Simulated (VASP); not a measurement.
A run of VASP 6.6.1:

POSCAR

```
Al2BiAs
1.0
    2.1258430812      1.2273560751      6.9685935388
   -2.1258430812      1.2273560751      6.9685935388
    0.0000000000     -2.4547121504      6.9685935387
As Bi Al
1 1 2
Direct
   -0.0004371783     -0.0004371783     -0.0004371783
    0.5010418884      0.5010418884      0.5010418884
    0.6318111293      0.6318111293      0.6318111293
    0.1175841606      0.1175841606      0.1175841606
```

File INCAR.step1:

```
SYSTEM = Al2BiAs
PREC = Accurate
ENCUT = 520
ISMEAR = -1
SIGMA = 0.02
LREAL = .False.
LASPH = .True.
NELM = 100
NBANDS = 21
GGA = PE
ALGO = Normal
EDIFF = 1E-4
LWAVE = .True.
LCHARG = .False.
```

INCAR.step2

```
SYSTEM = Al2BiAs
PREC = Accurate
ENCUT = 520
EDIFF = 1E-7
ISMEAR = -1
SIGMA = 0.02
LREAL = .False.
LASPH = .True.
NELM = 100
ALGO = Normal
ISIF = 2
LWAVE = .False.
LCHARG = .True.
METAGGA = R2SCAN
LMIXTAU = .True.
LELF = .True.
LVHAR = .True.
NBANDS = 21
ISTART = 1
```

File KPOINTS:

```
Automatic mesh
0
Gamma
  6 6 6
  0 0 0
```

Potentials or basis: VASP PAW PBE potentials, release 64 (As, Bi_d, Al).

Launch:

```console
$ cat potpaw_PBE.64/As/POTCAR potpaw_PBE.64/Bi_d/POTCAR potpaw_PBE.64/Al/POTCAR > POTCAR
$ cp INCAR.step1 INCAR
$ mpirun -np 1 vasp_std > vasp.out
$ cp INCAR.step2 INCAR
$ mpirun -np 1 vasp_std > vasp.out
```

Hardware: 1 thread of AMD EPYC 7R13 Processor (Zen 3), with other jobs on the host.

**Question.** How long does it take, and how much memory?

**Answer.** Run time: 17 min on 1 thread of AMD EPYC 7R13 Processor (Zen 3), on a shared host, peak memory 0.47 GiB. Counts: k points 32.
